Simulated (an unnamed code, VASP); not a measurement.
# One calculation of Cr, two programs

```
Cr
1.0
    -1.39425    1.39425    1.39425
     1.39425   -1.39425    1.39425
     1.39425    1.39425   -1.39425
Cr
1
Cartesian
  0.0000 0.0000 0.0000
```

Alike in both runs: task single point; functional LDA; k mesh 16 × 16 × 16; occupations methfessel-paxton of order 1, width 0.3 eV; no spin polarisation.

|  | VASP | unnamed code |
| --- | --- | --- |
| version | VASP 6.6.1 | unnamed code |
| potentials or method | VASP PAW LDA potentials, release 64 (Cr_pv), cutoff 520 eV | plane waves (420 eV) with PAW, scalar-relativistic |
| valence electrons in the cell | 12 | 14 |

```tsv
	VASP	unnamed code	unnamed code less VASP
pressure (GPa)	-0.1	-0.1	-0.03
```

LDA's correlation is that of Perdew and Zunger in VASP and of Perdew and Wang (1992) in the unnamed code. VASP's potentials hold 12 valence electrons a cell and the unnamed code's 14, so a difference there can come from the potentials and not from the codes.

Run times:

|  | VASP | unnamed code |
| --- | --- | --- |
| wall time | not given | 0.83 s |
| run on | 1 core | 2 threads |
| processor | Intel Xeon Platinum 8488C (Sapphire Rapids) | Arm Neoverse V1 |
| launch command | `mpirun -np 1 vasp_std > vasp.out` | `dft run input.yaml --threads 2 --pin off --max-ram 5120MiB --backend cpu --events-out ev --progress --plain --runs-dir out` |

Each time is that of a single run on a host shared with other jobs, which can slow it. A run may also have computed things that aren't shown. The unnamed code was a development build. These times show the scale of the cost.
